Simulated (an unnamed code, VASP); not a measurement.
One calculation of ScH, two programs

```
Sc H
1.0
     3.21179    0.05579    0.01289
     1.55628    2.81012    0.01811
     1.58066    0.94517    2.63349
Sc H
1 1
Direct
  0.00000 0.00000 0.00000
  0.50000 0.50000 0.50000
```

Alike in both runs: task relaxation of cell and atoms; functional PBE; k mesh 14 × 14 × 14; occupations gaussian, width 0.1 eV; no spin polarisation.

```csv
,VASP,unnamed code
version,VASP 6.6.1,unnamed code
potentials or method,"VASP PAW PBE potentials, release 64 (Sc_sv, H)","scalar-relativistic, plane waves, PAW"
plane-wave cutoff (eV),600,420
valence electrons in the cell,12,12
```

```csv
,VASP,unnamed code,unnamed code less VASP
"gap on the k mesh at the Fermi level, each at its own relaxed structure (eV)",none,none,-
relaxed volume (Å³/atom),11.72,11.72,0.000
relaxed length of the cell vector where the two differ most in proportion (Å),3.212,3.212,0.0000
```

A gap of «none» marks a metal or a gap that the smearing closes. The unnamed code's warnings: near symmetry operations not taken, structure snapped to symmetry.

Noted on VASP's run: the relaxation stopped at its first step, so nothing moved.

Cost of the runs:

- unnamed code: 7 s of wall time on 2 threads of an Arm Neoverse V1, started by `dft run input.yaml --threads 2 --pin off --max-ram 5120MiB --backend cpu --events-out ev --progress --plain --runs-dir out`.

Each time is that of a single run on a host shared with other jobs, which can slow it. The unnamed code's time covers its whole relaxation, of 2 steps. The unnamed code was a development build.
